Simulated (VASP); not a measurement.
# InSe (P6_3/mmc) in VASP: a series of runs

InSe is run at these levels: PBE+D4; tasks: single point.

All numbers are computed with VASP 6.6.1; they aren't measurements. Logs are shortened: lines on timing, memory, paths and dates and some standing lists are left out, and cuts for length are marked.

### 1 The cell of the first run

The structure is hexagonal, space group P6_3/mmc (No. 194). The conventional cell has a = 4.040 Å, b = 4.040 Å, c = 16.732 Å, α = 90.00°, β = 90.00°, γ = 120.00°. In (site symmetry 3m) has 3 Se at 2.66 Å and 1 In at 2.80 Å within 3.5 Å. Se (site symmetry 3m) has 3 In at 2.66 Å within 3.5 Å.

### 2 Single point, PBE+D4

Contents of INCAR:

```
SYSTEM = InSe
PREC = Accurate
ENCUT = 500
EDIFF = 1E-6
ISMEAR = 0
SIGMA = 0.1
LREAL = .FALSE.
LASPH = .TRUE.
NELM = 120
ALGO = Normal
ISIF = 2
LWAVE = .FALSE.
LCHARG = .FALSE.
GGA = PE
IVDW = 13
NBANDS = 48
GGA_COMPAT = .FALSE.
```

Contents of KPOINTS:

```
Automatic mesh
0
G
  6 6 2
  0 0 0
```

Contents of POSCAR:

```
InSe
1.0
    4.0404608444      0.0000000000      0.0000000000
   -2.0202304222      3.4991417342      0.0000000000
    0.0000000000      0.0000000000     16.7317203562
In Se
4 4
Direct
    0.3333333333      0.6666666667      0.1664100607
    0.6666666667      0.3333333333      0.6664100607
    0.3333333333      0.6666666667      0.3335899393
    0.6666666667      0.3333333333      0.8335899393
    0.3333333333      0.6666666667      0.5899084909
    0.6666666667      0.3333333333      0.0899084909
    0.3333333333      0.6666666667      0.9100915091
    0.6666666667      0.3333333333      0.4100915091
```

Potentials or basis: VASP PAW PBE potentials, release 64 (In_d, Se).

On the command line:

```console
$ cat potpaw_PBE.64/In_d/POTCAR potpaw_PBE.64/Se/POTCAR > POTCAR
$ mpirun -np 1 vasp_std > vasp.out
```

OUTCAR:

```text
SYSTEM = InSe
   PREC = Accurate
   ENCUT = 500
   EDIFF = 1E-6
   ISMEAR = 0
   LREAL = .FALSE.
   LASPH = .TRUE.
   NELM = 120
   ISIF = 2
   GGA = PE
   IVDW = 13

 ion  position               nearest neighbor table
   1  0.333  0.667  0.166-   6 2.66   6 2.66   6 2.66   3 2.80
   2  0.667  0.333  0.666-   5 2.66   5 2.66   5 2.66   4 2.80
   3  0.333  0.667  0.334-   8 2.66   8 2.66   8 2.66   1 2.80
   4  0.667  0.333  0.834-   7 2.66   7 2.66   7 2.66   2 2.80
   5  0.333  0.667  0.590-   2 2.66   2 2.66   2 2.66
   6  0.667  0.333  0.090-   1 2.66   1 2.66   1 2.66
   7  0.333  0.667  0.910-   4 2.66   4 2.66   4 2.66
   8  0.667  0.333  0.410-   3 2.66   3 2.66   3 2.66

  LATTYP: Found a hexagonal cell.
 ALAT       =     4.0404608444
 C/A-ratio  =     4.1410425693

  Lattice vectors:

 A1 = (   4.0404608444,   0.0000000000,   0.0000000000)
 A2 = (  -2.0202304222,   3.4991417342,   0.0000000000)
 A3 = (   0.0000000000,   0.0000000000,  16.7317203562)

Analysis of symmetry for initial positions (statically):
=====================================================================
 Subroutine PRICEL returns:
 Original cell was already a primitive cell.

 Routine SETGRP: Setting up the symmetry group for a
 hexagonal supercell.

 Subroutine GETGRP returns: Found 24 space group operations
 (whereof 12 operations were pure point group operations)
 out of a pool of 24 trial point group operations.

The static configuration has the point symmetry D_3d.
 The point group associated with its full space group is D_6h.

Analysis of symmetry for dynamics (positions and initial velocities):
=====================================================================
 Subroutine PRICEL returns:
 Original cell was already a primitive cell.

 Routine SETGRP: Setting up the symmetry group for a
 hexagonal supercell.

 Subroutine GETGRP returns: Found 24 space group operations
 (whereof 12 operations were pure point group operations)
 out of a pool of 24 trial point group operations.

The dynamic configuration has the point symmetry D_3d.
 The point group associated with its full space group is D_6h.

 Subroutine INISYM returns: Found 24 space group operations
 (whereof 12 operations are pure point group operations),
 and found     1 'primitive' translations

----------------------------------------------------------------------------------------

                                     Primitive cell

  volume of cell :     236.5555

  direct lattice vectors                    reciprocal lattice vectors
     4.040460844  0.000000000  0.000000000     0.247496520  0.142892183  0.000000000
    -2.020230422  3.499141734  0.000000000     0.000000000  0.285784365  0.000000000
     0.000000000  0.000000000 16.731720356     0.000000000  0.000000000  0.059766717

  length of vectors
     4.040460844  4.040460844 16.731720356     0.285784365  0.285784365  0.059766717

  position of ions in fractional coordinates (direct lattice)
     0.333333333  0.666666667  0.166410061
     0.666666667  0.333333333  0.666410061
     0.333333333  0.666666667  0.333589939
     0.666666667  0.333333333  0.833589939
     0.333333333  0.666666667  0.589908491
     0.666666667  0.333333333  0.089908491
     0.333333333  0.666666667  0.910091509
     0.666666667  0.333333333  0.410091509

  ion indices of the primitive-cell ions
   primitive index   ion index
                 1           1
                 2           2
                 3           3
                 4           4
                 5           5
                 6           6
                 7           7
                 8           8

----------------------------------------------------------------------------------------

 KPOINTS: Automatic mesh

Automatic generation of k-mesh.
 Grid dimensions read from file:
 generate k-points for:    6    6    2

 Generating k-lattice:

  Cartesian coordinates                     Fractional coordinates (reciprocal lattice)
     0.041249420  0.023815364  0.000000000     0.166666667  0.000000000  0.000000000
     0.000000000  0.047630728  0.000000000     0.000000000  0.166666667  0.000000000
     0.000000000  0.000000000  0.029883359     0.000000000  0.000000000  0.500000000

  Length of vectors
     0.047630728  0.047630728  0.029883359

  Shift w.r.t. Gamma in fractional coordinates (k-lattice)
     0.000000000  0.000000000  0.000000000

 Subroutine IBZKPT returns following result:
 ===========================================

 Found     14 irreducible k-points:

 Following reciprocal coordinates:
            Coordinates               Weight
  0.000000  0.000000  0.000000      1.000000
  0.166667  0.000000  0.000000      6.000000
  0.333333  0.000000  0.000000      6.000000
  0.500000  0.000000  0.000000      3.000000
  0.166667  0.166667  0.000000      6.000000
  0.333333  0.166667  0.000000     12.000000
  0.333333  0.333333  0.000000      2.000000
  0.000000  0.000000  0.500000      1.000000
  0.166667  0.000000  0.500000      6.000000
  0.333333  0.000000  0.500000      6.000000
  0.500000  0.000000  0.500000      3.000000
  0.166667  0.166667  0.500000      6.000000
  0.333333  0.166667  0.500000     12.000000
  0.333333  0.333333  0.500000      2.000000
   k-points           NKPTS =     14   k-points in BZ     NKDIM =     14   number of bands    NBANDS=     48
   number of dos      NEDOS =    301   number of ions     NIONS =      8
   total plane-waves  NPLWV = 113400
   dimension x,y,z NGX =    30 NGY =   30 NGZ =  126
   dimension x,y,z NGXF=    60 NGYF=   60 NGZF=  252
   ions per type =               4   4
   NGX,Y,Z   is equivalent  to a cutoff of  12.34, 12.34, 12.52 a.u.
   NGXF,Y,Z  is equivalent  to a cutoff of  24.69, 24.69, 25.04 a.u.
 SYSTEM =  InSe
   PREC   = accura    normal or accurate (medium, high low for compatibility)
   ISTART =      0    job   : 0-new  1-cont  2-samecut
   ICHARG =      2    charge: 1-file 2-atom 10-const
   ISPIN  =      1    spin polarized calculation?
   LNONCOLLINEAR =      F non collinear calculations
   LSORBIT =      F    spin-orbit coupling
   LASPH  =      T    aspherical Exc in radial PAW
   ENCUT  =  500.0 eV  36.75 Ry    6.06 a.u.   7.37  7.37 30.51*2*pi/ulx,y,z
   NELM   =    120;   NELMIN=  2; NELMDL= -5     # of ELM steps
   EDIFF  = 0.1E-05   stopping-criterion for ELM
   LREAL  =      F    real-space projection
   EDIFFG = 0.1E-04   stopping-criterion for IOM
   NSW    =      0    number of steps for IOM
   IBRION =     -1    ionic relax: 0-MD 1-quasi-New 2-CG
   NFREE  =      0    steps in history (QN), initial steepest desc. (CG)
   ISIF   =      2    stress and relaxation
   ISYM   =      2    0-nonsym 1-usesym 2-fastsym
   POTIM  = 0.5000    time-step for ionic-motion
   TEBEG  =    0.0;   TEEND  =   0.0 temperature during run
   PSTRESS=    0.0 pullay stress
   NELECT =      76.0000    total number of electrons
   NUPDOWN=      -1.0000    fix difference up-down
   EMIN   =  10.00;   EMAX   =-10.00  energy-range for DOS
   EFERMI =   0.00;   METHOD = LEGACY
   ISMEAR =     0;   SIGMA  =   0.10  broadening in eV -4-tet -1-fermi 0-gaus
   EFERMI_NEDOS =   21; number of points for ismear=-14 and -15
   IALGO  =     38    algorithm
   IMIX   =      4    mixing-type and parameters
     AMIX     =   0.40;   BMIX     =  1.00
     AMIX_MAG =   1.60;   BMIX_MAG =  1.00
  volume/ion in A,a.u.               =      29.57       199.54
  Fermi-wavevector in a.u.,A,eV,Ry     =   1.121248  2.118851 17.105205  1.257197
  Thomas-Fermi vector in A             =   2.257900
   LORBIT       =      0    0 simple, 1 ext, 2 COOP (PROOUT), +10 PAW based schemes
   GGA     = PE    functional components
   LHFCALC =     F    Hartree Fock is set to
   AEXX    =    0.0000 exact exchange contribution
   IVDW    =    13    specifies the selected vdW correction
   LEPSILON=     F    determine dielectric tensor
   LRPA    =     F    only Hartree local field effects (RPA)
 non-spin polarized calculation
 Gauss-broadening in eV      SIGMA  =   0.10
  energy-cutoff  :      500.00
  volume of cell :      236.56
 maximum number of plane-waves:      6067
 NGX is ok and might be reduce to    30

 number of electron      76.0000018 magnetization

 Free energy of the ion-electron system (eV)
  ---------------------------------------------------
  ext. energy  EPLUGINS =         0.00000000
  ---------------------------------------------------
  free energy    TOTEN  =       -28.31552864 eV

  energy without entropy =      -28.31538600  energy(sigma->0) =      -28.31545732

 E-fermi :   4.1706     XC(G=0):  -8.8620

 val. band max:        4.0157638618   @ k =   0.0000   0.0000   0.0000
 cond. band min:       4.3253919249   @ k =   0.0000   0.0000   0.0000
 fundamental gap:      0.3096280631
 Fermi energy:         4.1705779436

 k-point     1 :       0.0000    0.0000    0.0000
  band No.  band energies     occupation
      1     -10.7892      2.00000
      2     -10.7883      2.00000
      3     -10.6052      2.00000
      4     -10.6052      2.00000
      5     -10.6048      2.00000
      6     -10.6048      2.00000
[... 40 lines left out ...]
     47       9.0873      0.00000
     48       9.3548      0.00000

 k-point     2 :       0.1667    0.0000    0.0000
  band No.  band energies     occupation
      1     -10.7915      2.00000
      2     -10.7912      2.00000
      3     -10.6856      2.00000
      4     -10.6763      2.00000
      5     -10.6202      2.00000
      6     -10.6098      2.00000
[... 40 lines left out ...]
     47       8.4681      0.00000
     48       8.8816      0.00000

 k-point     3 :       0.3333    0.0000    0.0000
  band No.  band energies     occupation
      1     -10.8583      2.00000
      2     -10.8512      2.00000
      3     -10.7524      2.00000
      4     -10.7406      2.00000
      5     -10.7332      2.00000
      6     -10.7289      2.00000
[... 550 lines left out ...]
     47       8.4821      0.00000
     48       8.4821      0.00000

 k-point    14 :       0.3333    0.3333    0.5000
  band No.  band energies     occupation
      1     -10.9000      2.00000
      2     -10.9000      2.00000
      3     -10.8071      2.00000
      4     -10.8071      2.00000
      5     -10.7293      2.00000
      6     -10.7293      2.00000
[... 40 lines left out ...]
     47       9.5708      0.00000
     48       9.5708      0.00000

------------------------ aborting loop because EDIFF is reached ----------------------------------------

  DFT-D4 for vdW energy calculation

  Edisp (eV):   -2.57098

  FORCE on cell =-STRESS in cart. coord.  units (eV):
  Direction    XX          YY          ZZ          XY          YZ          ZX
  --------------------------------------------------------------------------------------
  -------------------------------------------------------------------------------------
  Total      -0.16961    -0.16961    -0.10168     0.00000     0.00000     0.00000
  in kB      -1.14877    -1.14877    -0.68869     0.00000     0.00000     0.00000
  external pressure =       -1.00 kB  Pullay stress =        0.00 kB

 VOLUME and BASIS-vectors are now :
 -----------------------------------------------------------------------------
  energy-cutoff  :      500.00
  volume of cell :      236.56
      direct lattice vectors                 reciprocal lattice vectors
     4.040460844  0.000000000  0.000000000     0.247496520  0.142892183  0.000000000
    -2.020230422  3.499141734  0.000000000     0.000000000  0.285784365  0.000000000
     0.000000000  0.000000000 16.731720356     0.000000000  0.000000000  0.059766717

 POSITION                                       TOTAL-FORCE (eV/Angst)
 -----------------------------------------------------------------------------------
     -0.00000      2.33276      2.78433         0.000000      0.000000      0.041619
      2.02023      1.16638     11.15019         0.000000     -0.000000      0.041619
     -0.00000      2.33276      5.58153         0.000000      0.000000     -0.041619
      2.02023      1.16638     13.94739         0.000000     -0.000000     -0.041619
     -0.00000      2.33276      9.87018        -0.000000     -0.000000     -0.027271
      2.02023      1.16638      1.50432        -0.000000      0.000000     -0.027271
     -0.00000      2.33276     15.22740         0.000000     -0.000000      0.027271
      2.02023      1.16638      6.86154        -0.000000      0.000000      0.027271
 -----------------------------------------------------------------------------------
    total drift:                               -0.000000      0.000000      0.000000

  FREE ENERGIE OF THE ION-ELECTRON SYSTEM (eV)
  ---------------------------------------------------
  free  energy   TOTEN  =       -30.8865051768 eV

  energy  without entropy=      -30.8863625392  energy(sigma->0) =      -30.88643386
```

It took 1.9 min on 1 thread of Oxide Virtual Turin-like, shared host; peak memory 0.35 GiB.

Results:

```
Free energy                : -30.8865 eV
Pressure                   : -0.1 GPa
Largest force              : 0.042 eV/Å
Band gap on the k mesh     : 0.31 eV
Dispersion energy per atom : -0.321 eV
```

Forces on the atoms (eV/Å):
```
In   0.000  0.000  0.042
In   0.000  0.000  0.042
In   0.000  0.000 -0.042
In   0.000  0.000 -0.042
Se   0.000  0.000 -0.027
Se   0.000  0.000 -0.027
Se   0.000  0.000  0.027
Se   0.000  0.000  0.027
```

Levels at points of the mesh, in eV from the valence-band top:
```csv
k point,band 35,band 36,band 37,band 38,band 39,band 40,band 41,band 42
"(0.00, 0.00, 0.00)",-1.21,-1.13,-1.13,0.00,0.31,1.68,2.06,2.08
"(0.50, 0.00, 0.00)",-2.09,-2.08,-2.01,-1.35,1.09,1.19,1.91,1.91
"(0.00, 0.00, 0.50)",-1.16,-1.16,-0.93,-0.93,1.18,1.18,2.08,2.08
"(0.50, 0.00, 0.50)",-2.08,-2.08,-1.71,-1.71,1.44,1.44,1.56,1.56
```

Caveat: spin-orbit coupling is left out, which moves the levels of the heavy elements.

(Part 1 of 2 ends here.)
